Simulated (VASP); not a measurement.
MgS: single point with r2SCAN

MgS:

```
Mg S
1.0
     0.00000    2.61513    2.61513
     2.61513    0.00000    2.61513
     2.61513    2.61513    0.00000
Mg S
1 1
Cartesian
  0.0000 0.0000 0.0000
  2.6151 2.6151 2.6151
```

```yaml
Program: VASP 6.6.1
Task: single point
Functional: r2SCAN
Potentials_or_basis: VASP PAW PBE potentials, release 64 (Mg, S)
Cutoff: 660 eV
k_mesh: 8 × 8 × 8
Occupations: gaussian, width 0.02 eV
Spin: no spin polarisation
```

```
Pressure               : -1.6 GPa
Band gap on the k mesh : 3.40 eV (least direct gap 4.49 eV)
```

Levels at points of the mesh, in eV from the valence-band top:
| k point | band 2 | band 3 | band 4 | band 5 | band 6 | band 7 |
| --- | --- | --- | --- | --- | --- | --- |
| (0.00, 0.00, 0.00) | 0.00 | 0.00 | 0.00 | 4.48 | 8.54 | 8.54 |
| (0.50, 0.00, 0.00) | -4.79 | -0.60 | -0.60 | 5.19 | 7.48 | 7.48 |
| (0.50, 0.50, 0.00) | -4.19 | -1.69 | -1.69 | 3.40 | 4.97 | 12.98 |

Wall time 120 s on 1 thread of Intel Xeon 8259CL, on a shared host, peak memory 0.19 GiB.

Caveat: the PAW data sets were made with another functional, which shifts forces and pressure a little. A k mesh can miss the band edges.
